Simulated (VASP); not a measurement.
# Y2F3 (Pm-3m) in VASP: single point with PBE

Aim: the single point of Y2F3 with PBE.

Program: VASP 6.6.1. These are calculated values, not measurements. Logs are shortened: lines on timing, memory, paths and dates and some standing lists are left out, and cuts for length are marked.

### 1 The cell of the first run

The structure is cubic, space group Pm-3m (No. 221). Conventional cell: a = 4.568 Å, b = 4.568 Å, c = 4.568 Å, α = 90.00°, β = 90.00°, γ = 90.00°. Within 3.0 Å of Y (site symmetry m-3m) lie 6 F at 2.28 Å. Y (site symmetry m-3m) has 12 F at 3.23 Å and 8 Y at 3.96 Å within 4.2 Å. Within 3.0 Å of F (site symmetry 4/mmm) lie 2 Y at 2.28 Å.

The cell was generated, and may not be a known phase.

### 2 Single point, PBE

The input, INCAR:

```
SYSTEM = Y2F3
ALGO = Normal
EDIFF = 1E-6
ENCUT = 600
GGA = PE
GGA_COMPAT = .False.
ISIF = 2
ISMEAR = 0
LASPH = .True.
LCHARG = .True.
LELF = .True.
LREAL = .False.
LVHAR = .True.
LWAVE = .False.
NBANDS = 30
NELM = 120
PREC = Accurate
SIGMA = 0.2
```

The input, KPOINTS:

```
k-points
0
Gamma
  4 4 4
  0 0 0
```

The input, POSCAR:

```
Y2F3
1.0
    4.5684590699      0.0000000000      0.0000000000
    0.0000000000      4.5684590699      0.0000000000
    0.0000000000      0.0000000000      4.5684590699
Y F
2 3
Direct
    0.0000000000      0.0000000000      0.0000000000
    0.5000000000      0.5000000000      0.5000000000
    0.5000000000      0.0000000000      0.0000000000
    0.0000000000      0.5000000000      0.0000000000
    0.0000000000      0.0000000000      0.5000000000
```

Potentials or basis: VASP PAW PBE potentials, release 64 (Y_sv, F).

Command:

```
> cat potpaw_PBE.64/Y_sv/POTCAR potpaw_PBE.64/F/POTCAR > POTCAR
> mpirun -np 1 vasp_std > vasp.out
```

OUTCAR:

```text
SYSTEM = Y2F3
   EDIFF = 1E-6
   ENCUT = 600
   GGA = PE
   ISIF = 2
   ISMEAR = 0
   LASPH = .True.
   LREAL = .False.
   NELM = 120
   PREC = Accurate

 ion  position               nearest neighbor table
   1  0.000  0.000  0.000-   3 2.28   4 2.28   5 2.28   5 2.28   4 2.28   3 2.28   2 3.96   2 3.96
                             2 3.96   2 3.96   2 3.96   2 3.96   2 3.96   2 3.96
   2  0.500  0.500  0.500-   1 3.96   1 3.96   1 3.96   1 3.96   1 3.96   1 3.96   1 3.96   1 3.96

   3  0.500  0.000  0.000-   1 2.28   1 2.28
   4  0.000  0.500  0.000-   1 2.28   1 2.28
   5  0.000  0.000  0.500-   1 2.28   1 2.28

  LATTYP: Found a simple cubic cell.
 ALAT       =     4.5684590699

  Lattice vectors:

 A1 = (   4.5684590699,   0.0000000000,   0.0000000000)
 A2 = (   0.0000000000,   4.5684590699,   0.0000000000)
 A3 = (   0.0000000000,   0.0000000000,   4.5684590699)

Analysis of symmetry for initial positions (statically):
=====================================================================
 Subroutine PRICEL returns:
 Original cell was already a primitive cell.

 Routine SETGRP: Setting up the symmetry group for a
 simple cubic supercell.

 Subroutine GETGRP returns: Found 48 space group operations
 (whereof 48 operations were pure point group operations)
 out of a pool of 48 trial point group operations.

The static configuration has the point symmetry O_h .

Analysis of symmetry for dynamics (positions and initial velocities):
=====================================================================
 Subroutine PRICEL returns:
 Original cell was already a primitive cell.

 Routine SETGRP: Setting up the symmetry group for a
 simple cubic supercell.

 Subroutine GETGRP returns: Found 48 space group operations
 (whereof 48 operations were pure point group operations)
 out of a pool of 48 trial point group operations.

The dynamic configuration has the point symmetry O_h .

 Subroutine INISYM returns: Found 48 space group operations
 (whereof 48 operations are pure point group operations),
 and found     1 'primitive' translations

----------------------------------------------------------------------------------------

                                     Primitive cell

  volume of cell :      95.3475

  direct lattice vectors                    reciprocal lattice vectors
     4.568459070  0.000000000  0.000000000     0.218892188  0.000000000  0.000000000
     0.000000000  4.568459070  0.000000000     0.000000000  0.218892188  0.000000000
     0.000000000  0.000000000  4.568459070     0.000000000  0.000000000  0.218892188

  length of vectors
     4.568459070  4.568459070  4.568459070     0.218892188  0.218892188  0.218892188

  position of ions in fractional coordinates (direct lattice)
     0.000000000  0.000000000  0.000000000
     0.500000000  0.500000000  0.500000000
     0.500000000  0.000000000  0.000000000
     0.000000000  0.500000000  0.000000000
     0.000000000  0.000000000  0.500000000

  ion indices of the primitive-cell ions
   primitive index   ion index
                 1           1
                 2           2
                 3           3
                 4           4
                 5           5

----------------------------------------------------------------------------------------

 KPOINTS: k-points

Automatic generation of k-mesh.
 Grid dimensions read from file:
 generate k-points for:    4    4    4

 Generating k-lattice:

  Cartesian coordinates                     Fractional coordinates (reciprocal lattice)
     0.054723047  0.000000000  0.000000000     0.250000000  0.000000000  0.000000000
     0.000000000  0.054723047  0.000000000     0.000000000  0.250000000  0.000000000
     0.000000000  0.000000000  0.054723047     0.000000000  0.000000000  0.250000000

  Length of vectors
     0.054723047  0.054723047  0.054723047

  Shift w.r.t. Gamma in fractional coordinates (k-lattice)
     0.000000000  0.000000000  0.000000000

 Subroutine IBZKPT returns following result:
 ===========================================

 Found     10 irreducible k-points:

 Following reciprocal coordinates:
            Coordinates               Weight
  0.000000  0.000000  0.000000      1.000000
  0.250000  0.000000  0.000000      6.000000
  0.500000  0.000000  0.000000      3.000000
  0.250000  0.250000  0.000000     12.000000
  0.500000  0.250000  0.000000     12.000000
  0.500000  0.500000  0.000000      3.000000
  0.250000  0.250000  0.250000      8.000000
  0.500000  0.250000  0.250000     12.000000
  0.500000  0.500000  0.250000      6.000000
  0.500000  0.500000  0.500000      1.000000
   k-points           NKPTS =     10   k-points in BZ     NKDIM =     10   number of bands    NBANDS=     30
   number of dos      NEDOS =    301   number of ions     NIONS =      5
   total plane-waves  NPLWV =  46656
   dimension x,y,z NGX =    36 NGY =   36 NGZ =   36
   dimension x,y,z NGXF=    72 NGYF=   72 NGZF=   72
   ions per type =               2   3
   NGX,Y,Z   is equivalent  to a cutoff of  13.10, 13.10, 13.10 a.u.
   NGXF,Y,Z  is equivalent  to a cutoff of  26.20, 26.20, 26.20 a.u.
 SYSTEM =  Y2F3
   PREC   = accura    normal or accurate (medium, high low for compatibility)
   ISTART =      0    job   : 0-new  1-cont  2-samecut
   ICHARG =      2    charge: 1-file 2-atom 10-const
   ISPIN  =      1    spin polarized calculation?
   LNONCOLLINEAR =      F non collinear calculations
   LSORBIT =      F    spin-orbit coupling
   LASPH  =      T    aspherical Exc in radial PAW
   ENCUT  =  600.0 eV  44.10 Ry    6.64 a.u.   9.12  9.12  9.12*2*pi/ulx,y,z
   NELM   =    120;   NELMIN=  2; NELMDL= -5     # of ELM steps
   EDIFF  = 0.1E-05   stopping-criterion for ELM
   LREAL  =      F    real-space projection
   EDIFFG = 0.1E-04   stopping-criterion for IOM
   NSW    =      0    number of steps for IOM
   IBRION =     -1    ionic relax: 0-MD 1-quasi-New 2-CG
   NFREE  =      0    steps in history (QN), initial steepest desc. (CG)
   ISIF   =      2    stress and relaxation
   ISYM   =      2    0-nonsym 1-usesym 2-fastsym
   POTIM  = 0.5000    time-step for ionic-motion
   TEBEG  =    0.0;   TEEND  =   0.0 temperature during run
   PSTRESS=    0.0 pullay stress
   NELECT =      43.0000    total number of electrons
   NUPDOWN=      -1.0000    fix difference up-down
   EMIN   =  10.00;   EMAX   =-10.00  energy-range for DOS
   EFERMI =   0.00;   METHOD = LEGACY
   ISMEAR =     0;   SIGMA  =   0.20  broadening in eV -4-tet -1-fermi 0-gaus
   EFERMI_NEDOS =   21; number of points for ismear=-14 and -15
   IALGO  =     38    algorithm
   IMIX   =      4    mixing-type and parameters
     AMIX     =   0.40;   BMIX     =  1.00
     AMIX_MAG =   1.60;   BMIX_MAG =  1.00
  volume/ion in A,a.u.               =      19.07       128.69
  Fermi-wavevector in a.u.,A,eV,Ry     =   1.255436  2.372430 21.444408  1.576120
  Thomas-Fermi vector in A             =   2.389193
   LORBIT       =      0    0 simple, 1 ext, 2 COOP (PROOUT), +10 PAW based schemes
   GGA     = PE    functional components
   LHFCALC =     F    Hartree Fock is set to
   AEXX    =    0.0000 exact exchange contribution
   IVDW    =     0    specifies the selected vdW correction
   LEPSILON=     F    determine dielectric tensor
   LRPA    =     F    only Hartree local field effects (RPA)
 non-spin polarized calculation
 Gauss-broadening in eV      SIGMA  =   0.20
  energy-cutoff  :      600.00
  volume of cell :       95.35
 maximum number of plane-waves:      3218
   NGX = 19   NGY = 19   NGZ = 19

 number of electron      43.0000045 magnetization

 Free energy of the ion-electron system (eV)
  ---------------------------------------------------
  ext. energy  EPLUGINS =         0.00000000
  ---------------------------------------------------
  free energy    TOTEN  =       -30.36834107 eV

  energy without entropy =      -30.19326537  energy(sigma->0) =      -30.28080322

 E-fermi :   4.5551     XC(G=0):  -9.3727

 val. band max:        4.5502696066   @ k =   0.2500   0.2500   0.0000
 cond. band min:       4.5681463445   @ k =   0.5000   0.5000   0.2500
 fundamental gap:      0.0178767379
 Fermi energy:         4.5551032187

 k-point     1 :       0.0000    0.0000    0.0000
  band No.  band energies     occupation
      1     -40.5628      2.00000
      2     -40.0816      2.00000
      3     -21.8302      2.00000
      4     -21.7666      2.00000
      5     -21.7666      2.00000
      6     -20.6166      2.00000
[... 22 lines left out ...]
     29       6.6884      0.00000
     30       7.3606      0.00000

 k-point     2 :       0.2500    0.0000    0.0000
  band No.  band energies     occupation
      1     -40.5607      2.00000
      2     -40.0815      2.00000
      3     -22.2992      2.00000
      4     -21.8197      2.00000
      5     -21.7655      2.00000
      6     -20.6116      2.00000
[... 22 lines left out ...]
     29       6.3794      0.00000
     30       7.2741      0.00000

 k-point     3 :       0.5000    0.0000    0.0000
  band No.  band energies     occupation
      1     -40.5586      2.00000
      2     -40.0813      2.00000
      3     -22.6117      2.00000
      4     -21.8313      2.00000
      5     -21.7644      2.00000
      6     -20.6065      2.00000
[... 22 lines left out ...]
     29       5.6435      0.00000
     30       6.4299      0.00000

 k-point     4 :       0.2500    0.2500    0.0000
  band No.  band energies     occupation
      1     -40.5587      2.00000
      2     -40.0812      2.00000
      3     -22.3088      2.00000
      4     -22.2952      2.00000
      5     -21.7912      2.00000
      6     -20.6080      2.00000
[... 22 lines left out ...]
     29       6.8573      0.00000
     30       7.6136      0.00000

 k-point     5 :       0.5000    0.2500    0.0000
  band No.  band energies     occupation
      1     -40.5567      2.00000
      2     -40.0809      2.00000
      3     -22.6140      2.00000
      4     -22.3051      2.00000
      5     -21.7905      2.00000
      6     -20.6043      2.00000
[... 22 lines left out ...]
     29       6.4719      0.00000
     30       6.6052      0.00000

 k-point     6 :       0.5000    0.5000    0.0000
  band No.  band energies     occupation
      1     -40.5548      2.00000
      2     -40.0806      2.00000
      3     -22.6163      2.00000
      4     -22.6163      2.00000
      5     -21.7845      2.00000
      6     -20.6021      2.00000
[... 22 lines left out ...]
     29       7.0615      0.00000
     30       7.0615      0.00000

 k-point     7 :       0.2500    0.2500    0.2500
  band No.  band energies     occupation
      1     -40.5567      2.00000
      2     -40.0809      2.00000
      3     -22.3184      2.00000
      4     -22.2909      2.00000
      5     -22.2909      2.00000
      6     -20.0563      2.00000
[... 22 lines left out ...]
     29       6.4303      0.00000
     30       8.3777      0.00000

 k-point     8 :       0.5000    0.2500    0.2500
  band No.  band energies     occupation
      1     -40.5548      2.00000
      2     -40.0806      2.00000
      3     -22.6124      2.00000
      4     -22.3106      2.00000
      5     -22.2867      2.00000
      6     -20.0498      2.00000
[... 22 lines left out ...]
     29       7.3594      0.00000
     30       7.3686      0.00000

 k-point     9 :       0.5000    0.5000    0.2500
  band No.  band energies     occupation
      1     -40.5528      2.00000
      2     -40.0802      2.00000
      3     -22.6108      2.00000
      4     -22.6108      2.00000
      5     -22.2930      2.00000
      6     -20.0426      2.00000
[... 22 lines left out ...]
     29       7.2613      0.00000
     30       8.2228      0.00000

 k-point    10 :       0.5000    0.5000    0.5000
  band No.  band energies     occupation
      1     -40.5509      2.00000
      2     -40.0799      2.00000
      3     -22.6053      2.00000
      4     -22.6053      2.00000
      5     -22.6053      2.00000
      6     -20.0479      2.00000
[... 22 lines left out ...]
     29       6.2552      0.00000
     30       9.3023      0.00000

------------------------ aborting loop because EDIFF is reached ----------------------------------------

  FORCE on cell =-STRESS in cart. coord.  units (eV):
  Direction    XX          YY          ZZ          XY          YZ          ZX
  --------------------------------------------------------------------------------------
  -------------------------------------------------------------------------------------
  Total        0.1740283      0.1740283      0.1740283      0.0000000      0.0000000     -0.0000000
  in kB        2.9242947      2.9242947      2.9242947      0.0000000      0.0000000     -0.0000000
  external PRESSURE =       2.9242947 kB  Pullay stress =       0.0000000 kB

 VOLUME and BASIS-vectors are now :
 -----------------------------------------------------------------------------
  energy-cutoff  :      600.00
  volume of cell :       95.35
      direct lattice vectors                 reciprocal lattice vectors
     4.568459070  0.000000000  0.000000000     0.218892188  0.000000000  0.000000000
     0.000000000  4.568459070  0.000000000     0.000000000  0.218892188  0.000000000
     0.000000000  0.000000000  4.568459070     0.000000000  0.000000000  0.218892188

 POSITION                                       TOTAL-FORCE (eV/Angst)
 -----------------------------------------------------------------------------------
      0.00000      0.00000      0.00000         0.000000      0.000000      0.000000
      2.28423      2.28423      2.28423         0.000000      0.000000      0.000000
      2.28423      0.00000      0.00000         0.000000      0.000000      0.000000
      0.00000      2.28423      0.00000         0.000000      0.000000      0.000000
      0.00000      0.00000      2.28423         0.000000      0.000000      0.000000
 -----------------------------------------------------------------------------------
    total drift:                                0.000000      0.000000     -0.000000

  FREE ENERGIE OF THE ION-ELECTRON SYSTEM (eV)
  ---------------------------------------------------
  free  energy   TOTEN  =       -30.3683410689 eV

  energy  without entropy=      -30.1932653746  energy(sigma->0) =      -30.28080322
```

Run time: 62 s. Hardware: 1 thread of Intel Xeon 8481C, shared host; peak memory 0.22 GiB.

Results:

```yaml
Free_energy: -30.3683 eV
Pressure: 0.3 GPa
Band_gap_on_the_k_mesh: zero (an odd number of electrons rules out a gap without spin polarisation)
```

Caveat: an odd number of electrons without spin polarisation forces a metal; a magnetic or distorted state may lie lower.
